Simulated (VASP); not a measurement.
Write the native input for VASP 6.6.1 that does the following.

```
Task                   : single point
Functional             : PBE
Dispersion             : D3(BJ)
Potentials or basis    : VASP PAW PBE potentials, release 64 (Al, As)
Cutoff                 : 400 eV
k mesh                 : 9 × 9 × 1
Occupations            : gaussian, width 0.05 eV
Spin                   : no spin polarisation
Dipole correction      : yes
Further INCAR settings : ALGO = Normal; EDIFF = 1e-06; NBANDS = 16; NELMDL = -8
```

The structure of AlAs lies in POSCAR:

```
AlAs
1.0
    4.0381638309      0.0000000000      0.0000000000
   -2.0190819154      3.4971524622      0.0000000000
    0.0000000000      0.0000000000     18.4172773539
Al As
2 2
Direct
    0.3333333333      0.6666666667      0.2692384212
    0.2222222222      0.7777777778      0.4999260845
    0.6666666667      0.3333333333      0.2443357894
    0.5555555556      0.4444444444      0.4750234526
```

This cell differs from its parent crystal: layers slid over each other.

These files were run (other wordings do the same):

INCAR

```
ALGO = Normal
DIPOL = 0.5 0.5 0.372
EDIFF = 1E-6
ENCUT = 400
GGA = PE
GGA_COMPAT = F
IDIPOL = 3
ISIF = 2
ISMEAR = 0
IVDW = 12
LASPH = T
LCHARG = F
LDIPOL = T
LREAL = F
LWAVE = F
NBANDS = 16
NELM = 120
NELMDL = -8
PREC = Accurate
SIGMA = 0.05
```

KPOINTS

```
k-points
0
Gamma
  9 9 1
```

Potentials or basis: VASP PAW PBE potentials, release 64 (Al, As).

Run with:

```bash
$ cat potpaw_PBE.64/Al/POTCAR potpaw_PBE.64/As/POTCAR > POTCAR
$ mpirun -np 1 vasp_std > vasp.out
```

Results of the run:

| Quantity | Value |
| --- | --- |
| Largest force | 0.149 eV/Å |
| Band gap on the k mesh | 0.85 eV (least direct gap 1.00 eV) |
| Dispersion energy per atom | -0.177 eV |

Caveat: the cell differs from its parent crystal (layers slid over each other).

Wall time 2.8 min on 1 thread of Intel(R) Xeon(R) Processor (Emerald Rapids), with other jobs on the host, peak memory 0.32 GiB.
